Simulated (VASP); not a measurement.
# O (C2/m) in VASP: further runs

The runs below take O through single point, with PBE.

All numbers are computed with VASP 6.6.1; they aren't measurements. Logs are shortened: lines on timing, memory, paths and dates and some standing lists are left out, and cuts for length are marked.

## 1. The cell of the first run

Symmetry: C2/m, No. 12, monoclinic system. Conventional cell: a = 5.606 Å, b = 3.268 Å, c = 4.289 Å, α = 90.00°, β = 123.29°, γ = 90.00°. Within 1.6 Å of O (site symmetry m) lie 1 O at 1.20 Å.

## 2. Single point, PBE, collinear spin, ferromagnetic start (16.42 Å³/atom)

INCAR

```
PREC = Accurate ; ENCUT = 520
EDIFF = 1E-6 ; ISMEAR = -1
SIGMA = 0.05 ; LREAL = F
LASPH = T ; NELM = 150
ALGO = Normal ; ISIF = 2
LWAVE = F ; LCHARG = F
ISPIN = 2 ; MAGMOM = 1 1
LORBIT = 11 ; GGA = PE
NBANDS = 17
```

KPOINTS

```
Automatic mesh
0
Gamma
  10 10 8
```

POSCAR

```
O
1.0
    2.8030646531     -1.6342339543      0.0000000000
    2.8030646531      1.6342339543      0.0000000000
   -2.3538989615      0.0000000000      3.5852238286
O
2
Direct
    0.0254538300      0.0254538300      0.1555740200
    0.9745461700      0.9745461700      0.8444259800
```

Potentials or basis: VASP PAW PBE potentials, release 64 (O).

Run with:

```sh
$ cat potpaw_PBE.64/O/POTCAR > POTCAR
$ mpirun -np 1 vasp_std > vasp.out
```

OUTCAR:

```text
PREC = Accurate
   ENCUT = 520
   EDIFF = 1E-6
   ISMEAR = -1
   LREAL = F
   LASPH = T
   NELM = 150
   ISIF = 2
   ISPIN = 2
   LORBIT = 11
   GGA = PE

 ion  position               nearest neighbor table
   1  0.025  0.025  0.156-   2 1.20
   2  0.975  0.975  0.844-   1 1.20

  LATTYP: Found a base centered monoclinic cell.
 ALAT       =     5.6061293062
 B/A-ratio  =     0.5830168607
 C/A-ratio  =     0.7650377976
 COS(beta)  =    -0.5488350190

  Lattice vectors:

 A1 = (   2.8030646531,  -1.6342339543,   0.0000000000)
 A2 = (   2.8030646531,   1.6342339543,   0.0000000000)
 A3 = (  -2.3538989615,   0.0000000000,   3.5852238286)

Analysis of symmetry for initial positions (statically):
=====================================================================
 Subroutine PRICEL returns:
 Original cell was already a primitive cell.

 Routine SETGRP: Setting up the symmetry group for a
 base centered monoclinic supercell.

 Subroutine GETGRP returns: Found  4 space group operations
 (whereof  4 operations were pure point group operations)
 out of a pool of  4 trial point group operations.

The static configuration has the point symmetry C_2h.

Analysis of symmetry for dynamics (positions and initial velocities):
=====================================================================
 Subroutine PRICEL returns:
 Original cell was already a primitive cell.

 Routine SETGRP: Setting up the symmetry group for a
 base centered monoclinic supercell.

 Subroutine GETGRP returns: Found  4 space group operations
 (whereof  4 operations were pure point group operations)
 out of a pool of  4 trial point group operations.

The dynamic configuration has the point symmetry C_2h.

Analysis of structural, dynamic, and magnetic symmetry:
=====================================================================
 Subroutine PRICEL returns:
 Original cell was already a primitive cell.

 Routine SETGRP: Setting up the symmetry group for a
 base centered monoclinic supercell.

 Subroutine GETGRP returns: Found  4 space group operations
 (whereof  4 operations were pure point group operations)
 out of a pool of  4 trial point group operations.

The overall configuration has the point symmetry C_2h.

 Subroutine INISYM returns: Found  4 space group operations
 (whereof  4 operations are pure point group operations),
 and found     1 'primitive' translations

----------------------------------------------------------------------------------------

                                     Primitive cell

  volume of cell :      32.8468

  direct lattice vectors                    reciprocal lattice vectors
     2.803064653 -1.634233954  0.000000000     0.178376192 -0.305953746  0.117113897
     2.803064653  1.634233954  0.000000000     0.178376192  0.305953746  0.117113897
    -2.353898962  0.000000000  3.585223829     0.000000000  0.000000000  0.278922613

  length of vectors
     3.244671334  3.244671334  4.288900817     0.373016656  0.373016656  0.278922613

  position of ions in fractional coordinates (direct lattice)
     0.025453830  0.025453830  0.155574020
     0.974546170  0.974546170  0.844425980

  ion indices of the primitive-cell ions
   primitive index   ion index
                 1           1
                 2           2

----------------------------------------------------------------------------------------

 KPOINTS: Automatic mesh

Automatic generation of k-mesh.
 Grid dimensions read from file:
 generate k-points for:   10   10    8

 Generating k-lattice:

  Cartesian coordinates                     Fractional coordinates (reciprocal lattice)
     0.017837619 -0.030595375  0.011711390     0.100000000  0.000000000 -0.000000000
     0.017837619  0.030595375  0.011711390     0.000000000  0.100000000 -0.000000000
     0.000000000  0.000000000  0.034865327     0.000000000  0.000000000  0.125000000

  Length of vectors
     0.037301666  0.037301666  0.034865327

  Shift w.r.t. Gamma in fractional coordinates (k-lattice)
     0.000000000  0.000000000  0.000000000

 Subroutine IBZKPT returns following result:
 ===========================================

 Found    227 irreducible k-points:

 Following reciprocal coordinates:
            Coordinates               Weight
  0.000000  0.000000  0.000000      1.000000
  0.100000  0.000000  0.000000      4.000000
  0.200000  0.000000  0.000000      4.000000
  0.300000  0.000000  0.000000      4.000000
  0.400000  0.000000  0.000000      4.000000
  0.500000  0.000000  0.000000      2.000000
[... 16 lines left out ...]
  0.300000  0.300000  0.000000      2.000000
  0.400000  0.300000  0.000000      4.000000
 [... further k-points ...]
   k-points           NKPTS =    227   k-points in BZ     NKDIM =    227   number of bands    NBANDS=     17
   number of dos      NEDOS =    301   number of ions     NIONS =      2
   total plane-waves  NPLWV =  18432
   dimension x,y,z NGX =    24 NGY =   24 NGZ =   32
   dimension x,y,z NGXF=    48 NGYF=   48 NGZF=   64
   ions per type =               2
   NGX,Y,Z   is equivalent  to a cutoff of  12.30, 12.30, 12.40 a.u.
   NGXF,Y,Z  is equivalent  to a cutoff of  24.59, 24.59, 24.81 a.u.
 SYSTEM =  unknown system
   PREC   = accura    normal or accurate (medium, high low for compatibility)
   ISTART =      0    job   : 0-new  1-cont  2-samecut
   ICHARG =      2    charge: 1-file 2-atom 10-const
   ISPIN  =      2    spin polarized calculation?
   LNONCOLLINEAR =      F non collinear calculations
   LSORBIT =      F    spin-orbit coupling
   LASPH  =      T    aspherical Exc in radial PAW
   ENCUT  =  520.0 eV  38.22 Ry    6.18 a.u.   6.03  6.03  7.97*2*pi/ulx,y,z
   NELM   =    150;   NELMIN=  2; NELMDL= -5     # of ELM steps
   EDIFF  = 0.1E-05   stopping-criterion for ELM
   LREAL  =      F    real-space projection
[... 7 lines left out ...]
   TEBEG  =    0.0;   TEEND  =   0.0 temperature during run
   PSTRESS=    0.0 pullay stress
   NELECT =      12.0000    total number of electrons
   NUPDOWN=      -1.0000    fix difference up-down
   EMIN   =  10.00;   EMAX   =-10.00  energy-range for DOS
   EFERMI =   0.00;   METHOD = LEGACY
   ISMEAR =    -1;   SIGMA  =   0.05  broadening in eV -4-tet -1-fermi 0-gaus
   EFERMI_NEDOS =   21; number of points for ismear=-14 and -15
   IALGO  =     38    algorithm
   IMIX   =      4    mixing-type and parameters
     AMIX     =   0.40;   BMIX     =  1.00
     AMIX_MAG =   1.60;   BMIX_MAG =  1.00
  volume/ion in A,a.u.               =      16.42       110.83
  Fermi-wavevector in a.u.,A,eV,Ry     =   1.170318  2.211581 18.635154  1.369645
  Thomas-Fermi vector in A             =   2.306779
   LORBIT       =     11    0 simple, 1 ext, 2 COOP (PROOUT), +10 PAW based schemes
   GGA     = PE    functional components
   LHFCALC =     F    Hartree Fock is set to
   AEXX    =    0.0000 exact exchange contribution
   IVDW    =     0    specifies the selected vdW correction
   LEPSILON=     F    determine dielectric tensor
   LRPA    =     F    only Hartree local field effects (RPA)
 spin polarized calculation
  energy-cutoff  :      520.00
  volume of cell :       32.85
 maximum number of plane-waves:       906
   NGX = 13   NGY = 13   NGZ = 15

 number of electron      11.9999997 magnetization       1.9999997

 Free energy of the ion-electron system (eV)
  ---------------------------------------------------
  ext. energy  EPLUGINS =         0.00000000
  ---------------------------------------------------
  free energy    TOTEN  =        -9.80900595 eV

  energy without entropy =       -9.80900574  energy(sigma->0) =       -9.80900585

 E-fermi :  -1.3192     XC(G=0):  -7.5777

 val. band max:       -1.9452034840   @ k =   0.5000   0.5000   0.0000
 cond. band min:      -0.7607569115   @ k =   0.5000   0.0000   0.5000
 fundamental gap:      1.1844465725
 Fermi energy:        -1.3191768299

 spin component 1

 k-point     1 :       0.0000    0.0000    0.0000
  band No.  band energies     occupation
      1     -28.9055      1.00000
      2     -15.8590      1.00000
      3      -9.7693      1.00000
      4      -8.7232      1.00000
      5      -8.6934      1.00000
      6      -2.4260      1.00000
[... 9 lines left out ...]
     16      21.9501      0.00000
     17      22.6707      0.00000

 k-point     2 :       0.1000    0.0000    0.0000
  band No.  band energies     occupation
      1     -28.8940      1.00000
      2     -15.8624      1.00000
      3      -9.7684      1.00000
      4      -8.7788      1.00000
      5      -8.7135      1.00000
      6      -2.4113      1.00000
[... 9 lines left out ...]
     16      22.2532      0.00000
     17      24.1671      0.00000

 k-point     3 :       0.2000    0.0000    0.0000
  band No.  band energies     occupation
      1     -28.8638      1.00000
      2     -15.8713      1.00000
      3      -9.7730      1.00000
      4      -8.9259      1.00000
      5      -8.7533      1.00000
      6      -2.3962      1.00000
[... 392 lines left out ...]
 k-point    23 :       0.3000    0.3000    0.0000
  band No.  band energies     occupation
      1     -28.8084      1.00000
      2     -16.0200      1.00000
      3      -9.7764      1.00000
      4      -8.9539      1.00000
      5      -8.8921      1.00000
      6      -2.3284      1.00000
[... 9 lines left out ...]
     16      23.4250      0.00000
     17      25.6895      0.00000

 k-point    24 :       0.4000    0.3000    0.0000
  band No.  band energies     occupation
      1     -28.7855      1.00000
      2     -16.0397      1.00000
      3      -9.7592      1.00000
      4      -9.0643      1.00000
      5      -8.9192      1.00000
      6      -2.3258      1.00000
[... 9 lines left out ...]
     16      23.7303      0.00000
     17      24.5029      0.00000

 [... further k-points ...]

 spin component 2

 k-point     1 :       0.0000    0.0000    0.0000
  band No.  band energies     occupation
      1     -27.7164      1.00000
      2     -14.0327      1.00000
      3      -8.9322      1.00000
      4      -6.7607      1.00000
      5      -6.7340      1.00000
      6      -0.1116      0.00000
[... 9 lines left out ...]
     16      22.3412      0.00000
     17      22.9173      0.00000

 k-point     2 :       0.1000    0.0000    0.0000
  band No.  band energies     occupation
      1     -27.7045      1.00000
      2     -14.0371      1.00000
      3      -8.9048      1.00000
      4      -6.8605      1.00000
      5      -6.7581      1.00000
      6      -0.0923      0.00000
[... 9 lines left out ...]
     16      22.5775      0.00000
     17      24.5561      0.00000

 k-point     3 :       0.2000    0.0000    0.0000
  band No.  band energies     occupation
      1     -27.6731      1.00000
      2     -14.0482      1.00000
      3      -8.8246      1.00000
      4      -7.1390      1.00000
      5      -6.8050      1.00000
      6      -0.0715      0.00000
[... 392 lines left out ...]
 k-point    23 :       0.3000    0.3000    0.0000
  band No.  band energies     occupation
      1     -27.6166      1.00000
      2     -14.2190      1.00000
      3      -8.5956      1.00000
      4      -7.3576      1.00000
      5      -7.0305      1.00000
      6      -0.0071      0.00000
[... 9 lines left out ...]
     16      23.6891      0.00000
     17      26.2579      0.00000

 k-point    24 :       0.4000    0.3000    0.0000
  band No.  band energies     occupation
      1     -27.5930      1.00000
      2     -14.2414      1.00000
      3      -8.4594      1.00000
      4      -7.5540      1.00000
      5      -7.1216      1.00000
      6      -0.0138      0.00000
[... 9 lines left out ...]
     16      24.1036      0.00000
     17      25.0021      0.00000

 [... further k-points ...]

------------------------ aborting loop because EDIFF is reached ----------------------------------------

  FORCE on cell =-STRESS in cart. coord.  units (eV):
  Direction    XX          YY          ZZ          XY          YZ          ZX
  --------------------------------------------------------------------------------------
  -------------------------------------------------------------------------------------
  Total        0.7359525      0.3315528      2.8065243      0.0000000      0.0000000     -1.0103103
  in kB       35.8977128     16.1722219    136.8944306      0.0000000      0.0000000    -49.2801186
  external PRESSURE =      62.9881218 kB  Pullay stress =       0.0000000 kB

 VOLUME and BASIS-vectors are now :
 -----------------------------------------------------------------------------
  energy-cutoff  :      520.00
  volume of cell :       32.85
      direct lattice vectors                 reciprocal lattice vectors
     2.803064653 -1.634233954  0.000000000     0.178376192 -0.305953746  0.117113897
     2.803064653  1.634233954  0.000000000     0.178376192  0.305953746  0.117113897
    -2.353898962  0.000000000  3.585223829     0.000000000  0.000000000  0.278922613

 POSITION                                       TOTAL-FORCE (eV/Angst)
 -----------------------------------------------------------------------------------
     -0.22351      0.00000      0.55777        -0.925223      0.000000      2.297563
      3.47574      0.00000      3.02746         0.925223      0.000000     -2.297563
 -----------------------------------------------------------------------------------
    total drift:                                0.000000     -0.000000      0.000000

  FREE ENERGIE OF THE ION-ELECTRON SYSTEM (eV)
  ---------------------------------------------------
  free  energy   TOTEN  =        -9.8090059522 eV

  energy  without entropy=       -9.8090057385  energy(sigma->0) =       -9.80900585

 total charge

# of ion       s       p       d       tot
------------------------------------------
    1        1.613   3.327   0.000   4.940
    2        1.613   3.327   0.000   4.940
--------------------------------------------------
tot          3.226   6.654   0.000   9.880

 magnetization (x)

# of ion       s       p       d       tot
------------------------------------------
    1        0.011   0.796   0.000   0.807
    2        0.011   0.796   0.000   0.807
--------------------------------------------------
tot          0.021   1.593   0.000   1.614
```

Wall time 2 min (1 thread of Intel Xeon Platinum 8488C (Sapphire Rapids), shared host); peak memory 0.27 GiB.

Results:

- Free energy: -9.8090 eV
- Pressure: 6.3 GPa
- Largest force: 2.477 eV/Å
- Band gap on the k mesh: 1.18 eV (least direct gap 1.42 eV)
- Net moment: 2.00 μB per cell
- Site moments: O +0.81 μB
- Valence electrons inside the program's atomic spheres: O 4.94

Forces on the atoms (eV/Å):
```
O   -0.925  0.000  2.298
O    0.925  0.000 -2.298
```

Stress tensor (GPa, compression positive):
```
 3.59  0.00 -4.93
 0.00  1.62  0.00
-4.93  0.00 13.69
```

Caveat: the standard files for N, O and F lose accuracy on very short bonds; the stress differs along the axes, from 2 to 14 GPa; this functional lacks dispersion, which holds the molecules together, so the pressure and a relaxed volume are unreliable; forces of over 1 eV/Å act on the atoms, so gaps and moduli don't describe the material at rest.

## 3. Single point, PBE, collinear spin, ferromagnetic start (18.15 Å³/atom)

This run uses another cell than the first one, of 18.15 Å³/atom.

INCAR

```
ALGO = Normal ; EDIFF = 1E-6
ENCUT = 520 ; GGA = PE
ISIF = 2 ; ISMEAR = -1
ISPIN = 2 ; LASPH = T
LCHARG = T ; LELF = T
LORBIT = 11 ; LREAL = F
LVHAR = T ; LWAVE = F
MAGMOM = 1 1 ; NBANDS = 17
NELM = 150 ; PREC = Accurate
SIGMA = 0.05
```

KPOINTS

```
k-points
0
Gamma
  10 10 8
```

POSCAR

```
O
1.0
    2.8981554719     -1.6896735049      0.0000000000
    2.8981554719      1.6896735049      0.0000000000
   -2.4337523388      0.0000000000      3.7068485185
O
2
Direct
    0.0254538300      0.0254538300      0.1555740200
    0.9745461700      0.9745461700      0.8444259800
```

Potentials or basis: VASP PAW PBE potentials, release 64 (O).

Run with:

```sh
$ cat potpaw_PBE.64/O/POTCAR > POTCAR
$ mpirun -np 1 vasp_std > vasp.out
```

Wall time 3.7 min (1 thread of Intel Xeon Platinum 8488C (Sapphire Rapids), shared host); peak memory 0.3 GiB.

Results (log left out):

```yaml
Free_energy: -9.8722 eV
Pressure: -0.5 GPa
Largest_force: 0.692 eV/Å
Band_gap_on_the_k_mesh: 1.38 eV (least direct gap 1.57 eV)
Net_moment: 2.00 μB per cell
Site_moments: O +0.81 μB
Valence_electrons_inside_the_program's_atomic_spheres: O 4.88
```

Forces in eV/Å, atoms in the order of the input:
```
O    0.258  0.000 -0.642
O   -0.258  0.000  0.642
```

Stress tensor (GPa, compression positive):
```
 0.31  0.00  1.37
 0.00  0.86  0.00
 1.37  0.00 -2.75
```

Levels at points of the mesh, in eV from the valence-band top:
Spin up:
```
           k point  band 4  band 5  band 6  band 7  band 8  band 9  band 10  band 11
(0.00, 0.00, 0.00)   -6.09   -6.07   -0.39   -0.16    7.09   10.14    14.64    15.68
(0.50, 0.00, 0.00)   -6.77   -6.20   -0.53   -0.20    9.73   10.80    11.59    15.18
(0.50, 0.50, 0.00)   -6.58   -6.39   -0.31    0.00    9.50   11.14    11.97    12.53
(0.00, 0.00, 0.50)   -6.18   -6.16   -0.20   -0.04    6.95    8.72    11.94    18.05
(0.50, 0.00, 0.50)   -6.44   -6.33   -0.76   -0.19    8.31   11.07    12.57    13.63
(0.50, 0.50, 0.50)   -6.64   -6.28   -0.56   -0.25    8.14   11.06    11.88    16.16
```
Spin down:
```csv
k point,band 3,band 4,band 5,band 6,band 7,band 8
"(0.00, 0.00, 0.00)",-6.36,-4.14,-4.11,1.91,2.22,7.53
"(0.50, 0.00, 0.00)",-5.89,-5.30,-4.27,1.73,2.15,10.66
"(0.50, 0.50, 0.00)",-5.69,-5.21,-4.49,1.97,2.41,10.56
"(0.00, 0.00, 0.50)",-5.49,-4.24,-4.21,2.14,2.36,7.70
"(0.50, 0.00, 0.50)",-5.53,-5.07,-4.42,1.38,2.17,9.20
"(0.50, 0.50, 0.50)",-5.74,-5.08,-4.36,1.66,2.08,8.94
```

Caveat: the standard files for N, O and F lose accuracy on very short bonds; this functional lacks dispersion, which holds the molecules together, so the pressure and a relaxed volume are unreliable. A k mesh can miss the band edges.

## 4. Single point, PBE, collinear spin, ferromagnetic start (18.15 Å³/atom)

This run uses another cell than the first one, of 18.15 Å³/atom.

INCAR

```
SYSTEM = O
  ALGO = Normal
  EDIFF = 1E-6
  ENCUT = 520
  GGA = PE
  ISIF = 2
  ISMEAR = -1
  ISPIN = 2
  LASPH = .TRUE.
  LCHARG = .FALSE.
  LORBIT = 11
  LREAL = .FALSE.
  LWAVE = .FALSE.
  MAGMOM = 1 1
  NBANDS = 17
  NELM = 150
  PREC = Accurate
  SIGMA = 0.05
```

KPOINTS

```
k-points
0
G
  10 10 8
  0 0 0
```

POSCAR is that of step 3.

Run with:

```sh
$ cat potpaw_PBE.64/O/POTCAR > POTCAR
$ mpirun -np 1 vasp_std > vasp.out
```

Run time: 3.8 min. Hardware: 1 thread of Intel Xeon Platinum 8488C (Sapphire Rapids), shared host; peak memory 0.31 GiB.

The run converged. Its results:

- Free energy: -9.8722 eV
- Pressure: -0.5 GPa
- Largest force: 0.692 eV/Å
- Band gap on the k mesh: 1.38 eV (least direct gap 1.57 eV)
- Net moment: 2.00 μB per cell
- Site moments: O +0.81 μB
- Valence electrons inside the program's atomic spheres: O 4.88

Forces on the atoms (eV/Å):
```
O    0.258  0.000 -0.642
O   -0.258  0.000  0.642
```

Stress tensor (GPa, compression positive):
```
 0.31  0.00  1.37
 0.00  0.86  0.00
 1.37  0.00 -2.75
```

Levels at points of the mesh, in eV from the valence-band top:
Spin up:
```tsv
k point	band 5	band 6	band 7	band 8	band 9	band 10
(0.00, 0.00, 0.00)	-6.07	-0.39	-0.16	7.09	10.14	14.64
(0.50, 0.00, 0.00)	-6.20	-0.53	-0.20	9.73	10.80	11.59
(0.50, 0.50, 0.00)	-6.39	-0.31	0.00	9.50	11.14	11.97
(0.00, 0.00, 0.50)	-6.16	-0.20	-0.04	6.95	8.72	11.94
(0.50, 0.00, 0.50)	-6.33	-0.76	-0.19	8.31	11.07	12.57
(0.50, 0.50, 0.50)	-6.28	-0.56	-0.25	8.14	11.06	11.88
```
Spin down:
| k point | band 3 | band 4 | band 5 | band 6 | band 7 | band 8 |
| --- | --- | --- | --- | --- | --- | --- |
| (0.00, 0.00, 0.00) | -6.36 | -4.14 | -4.11 | 1.91 | 2.22 | 7.53 |
| (0.50, 0.00, 0.00) | -5.89 | -5.30 | -4.27 | 1.73 | 2.15 | 10.66 |
| (0.50, 0.50, 0.00) | -5.69 | -5.21 | -4.49 | 1.97 | 2.41 | 10.56 |
| (0.00, 0.00, 0.50) | -5.49 | -4.24 | -4.21 | 2.14 | 2.36 | 7.70 |
| (0.50, 0.00, 0.50) | -5.53 | -5.07 | -4.42 | 1.38 | 2.17 | 9.20 |
| (0.50, 0.50, 0.50) | -5.74 | -5.08 | -4.36 | 1.66 | 2.08 | 8.94 |

Caveat: the standard files for N, O and F lose accuracy on very short bonds; this functional lacks dispersion, which holds the molecules together, so the pressure and a relaxed volume are unreliable. A k mesh can miss the band edges.
